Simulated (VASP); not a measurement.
A run of VASP 6.6.1 is set up as follows.

File POSCAR:

```
SnSe
1.0
    4.2853274191      0.0000000000      0.0000000000
    0.0000000000      4.2853274191      0.0000000000
    0.0000000000      0.0000000000     10.9906921300
Sn Se
2 2
Direct
    0.0000000000      0.5000000000      0.6277708900
    0.5000000000      0.0000000000      0.3722291100
    0.0000000000      0.5000000000      0.3839605100
    0.5000000000      0.0000000000      0.6160394900
```

Contents of INCAR.step1:

```
SYSTEM = SnSe
ALGO = Normal ; EDIFF = 1E-5
ENCUT = 520 ; GGA = PE
ISIF = 2 ; ISMEAR = -1
KPAR = 2 ; LASPH = .True.
LCHARG = .False. ; LREAL = .False.
LWAVE = .True. ; NBANDS = 28
NELM = 80 ; PREC = Accurate
SIGMA = 0.05
```

INCAR.step2

```
SYSTEM = SnSe
AEXX = 0.35 ; ALGO = Normal
EDIFF = 1E-6 ; ENCUT = 520
ISIF = 2 ; ISMEAR = -1
ISTART = 1 ; KPAR = 2
LASPH = .True. ; LCHARG = .False.
LHFCALC = .True. ; LMIXTAU = .True.
LREAL = .False. ; LWAVE = .False.
METAGGA = R2SCAN ; NBANDS = 28
NELM = 80 ; PREC = Accurate
PRECFOCK = Normal ; SIGMA = 0.05
```

Contents of KPOINTS:

```
k-points
0
Gamma
  4 4 2
  0 0 0
```

Potentials or basis: VASP PAW PBE potentials, release 64 (Sn_d, Se).

Command:

```console
$ cat potpaw_PBE.64/Sn_d/POTCAR potpaw_PBE.64/Se/POTCAR > POTCAR
$ cp INCAR.step1 INCAR
$ mpirun -np 2 vasp_std > vasp.out
$ cp INCAR.step2 INCAR
$ mpirun -np 2 vasp_std > vasp.out
```

Task: Estimate the largest force.

Result: 0.328 eV/Å.

Task: Estimate the band gap on the k mesh.

Result: 3.40 eV.

Forces on the atoms (eV/Å):
```
Sn   0.000  0.000 -0.206
Sn   0.000  0.000  0.206
Se   0.000  0.000  0.328
Se   0.000  0.000 -0.328
```

Caveat: there is no dipole correction, which matters where the two faces differ; the PAW data sets were made with another functional, which shifts forces and pressure a little; spin-orbit coupling is left out, which moves the levels of the heavy elements.

Time and hardware: the VASP run behind this (4 atoms in its input) took 40 min of wall time on 2 MPI ranks of Intel Xeon Platinum 8488C (Sapphire Rapids). The host was shared, so the time is rough.
